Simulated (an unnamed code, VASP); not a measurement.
One calculation of Sc3B2P, two programs

```
Sc B P
1.0
     6.37803    0.00000    0.00000
    -3.18901    5.52354    0.00000
     0.00000    0.00000    3.03430
Sc B P
3 2 1
Direct
  0.00000 0.50000 0.00000
  0.50000 0.50000 0.00000
  0.50000 0.00000 0.00000
  0.66667 0.33333 0.50000
  0.33333 0.66667 0.50000
  0.00000 0.00000 0.50000
```

Change from the starting cell: species swapped into the HoB2Rh3 type (P6/mmm, No. 191).

Alike in both runs: functional PBE; k mesh 6 × 6 × 12; occupations gaussian, width 0.1 eV; no spin polarisation.

The unnamed code relaxed the structure, and its values are those at the end. VASP's run is a single point on that final structure, the one shown.

|  | VASP | unnamed code |
| --- | --- | --- |
| version | VASP 6.6.1 | unnamed code |
| potentials or method | VASP PAW PBE potentials, release 64 (Sc_sv, B, P) | scalar-relativistic, plane waves, PAW |
| plane-wave cutoff (eV) | 520 | 420 |
| valence electrons in the cell | 44 | 44 |

The unnamed code gave:

- gap on the k mesh at the Fermi level (eV): none
- pressure (GPa): 0.0

**Question.** What did VASP give for the same quantities?

**Answer.** gap on the k mesh at the Fermi level (eV): none; pressure (GPa): 0.2.

A gap of «none» marks a metal or a gap that the smearing closes.

How long it took:

- unnamed code: 70 s of wall time on 1 thread of an Intel Xeon at 2.5 GHz (Skylake/Cascade Lake), started by `dft run input.yaml --threads 1 --pin off --max-ram 2560MiB --backend cpu --events-out ev --progress --plain --runs-dir out`.

Each run was timed once on a shared host, so it is rough. The unnamed code's time covers its whole relaxation, of 3 steps. The unnamed code was a development build.
